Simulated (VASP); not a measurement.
Crystal: HfH2.

```xyz
3
Lattice="-1.7390 1.7390 2.1805 1.7390 -1.7390 2.1805 1.7390 1.7390 -2.1805" Properties=species:S:1:pos:R:3 pbc="T T T"
Hf    0.0000    0.0000    0.0000
H     0.0000    1.7390    1.0902
H     1.7390    0.0000    1.0902
```

```yaml
Program: VASP 6.6.1
Task: relaxation of cell and atoms
Functional: PBEsol
Potentials_or_basis: VASP PAW PBE potentials, release 64 (Hf_pv, H)
Cutoff: 500 eV
k_mesh: 7 × 7 × 7
Occupations: fermi-dirac, width 0.05 eV
Spin: no spin polarisation
```

At the start: pressure -5.9 GPa; volume 8.79 Å³/atom.

How do energy, volume and symmetry change on relaxing?

Over 3 steps the energy falls by 6.5 meV/atom and the volume is 8.45 Å³/atom (-3.9 %); space group I4/mmm (No. 139, to 0.1 Å) before and after.

The path:
```csv
step,energy change (eV),largest force (eV/Å),pressure (GPa),volume (Å³)
1,0.0000,0.0000,-5.88,26.38
2,-0.0189,0.0000,1.19,25.16
3,-0.0195,0.0000,0.02,25.35
```

Final structure:
```
Hf H
1.0
    -1.71634    1.71634    2.15100
     1.71634   -1.71634    2.15100
     1.71634    1.71634   -2.15100
Hf H
1 2
Direct
  0.00000 0.00000 0.00000
  0.75000 0.25000 0.50000
  0.25000 0.75000 0.50000
```

Caveat: the PAW data sets were made with another functional, which shifts forces and pressure a little.

Time and hardware: the PBEsol cell relaxation behind this (3 atoms in its input) took 16 s of wall time on one MPI rank of Intel Xeon 8481C. The command was `mpirun -np 1 vasp_std > vasp.out`. The host was shared with other jobs, which can slow a run.
